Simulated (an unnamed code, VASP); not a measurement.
# Zr3Sb4 in VASP and in the unnamed code

```
CELL_PARAMETERS angstrom
5.72516 0.00000 0.00000
0.00000 5.72516 0.00000
0.00000 0.00000 5.72516
ATOMIC_POSITIONS crystal
Zr 0.00000 0.00000 0.50000
Zr 0.50000 0.00000 0.00000
Zr 0.00000 0.50000 0.00000
Sb 0.28429 0.71571 0.28429
Sb 0.71571 0.28429 0.28429
Sb 0.28429 0.28429 0.71571
Sb 0.71571 0.71571 0.71571
```

Change from the starting cell: species swapped into the Sn3As4 type (P-43m, No. 215).

Alike in both runs: task relaxation of cell and atoms; functional PBE; k mesh 4 × 4 × 4; occupations gaussian, width 0.1 eV; no spin polarisation.

```csv
,VASP,unnamed code
version,VASP 6.6.1,unnamed code
potentials or method,"VASP PAW PBE potentials, release 64 (Zr_sv, Sb), cutoff 600 eV","scalar-relativistic, plane waves, PAW"
valence electrons in the cell,56,96
```

```tsv
	VASP	unnamed code	unnamed code less VASP
gap on the k mesh at the Fermi level, each at its own relaxed structure (eV)	0.70	0.71	+0.008
relaxed volume (Å³/atom)	35.67	35.55	-0.112
relaxed length of the cell vector where the two differ most in proportion (Å)	6.297	6.290	-0.0066
```

VASP's potentials hold 56 valence electrons a cell and the unnamed code's 96, so a difference there can come from the potentials and not from the codes.

Spin-orbit coupling is off throughout. Noted on VASP's run: the volume moved by over 15 %.

Time and hardware:

- unnamed code: 33 s of wall time on 1 thread of an Intel Xeon 6975P-C (Granite Rapids), started by `dft run input.yaml --threads 1 --pin off --max-ram 2048MiB --backend cpu --events-out ev --progress --plain --runs-dir out`.

Each time is that of a single run on a shared host, so it is rough. The unnamed code's time covers its whole relaxation, of 7 steps. The unnamed code was a development build. These times show the scale of the cost.
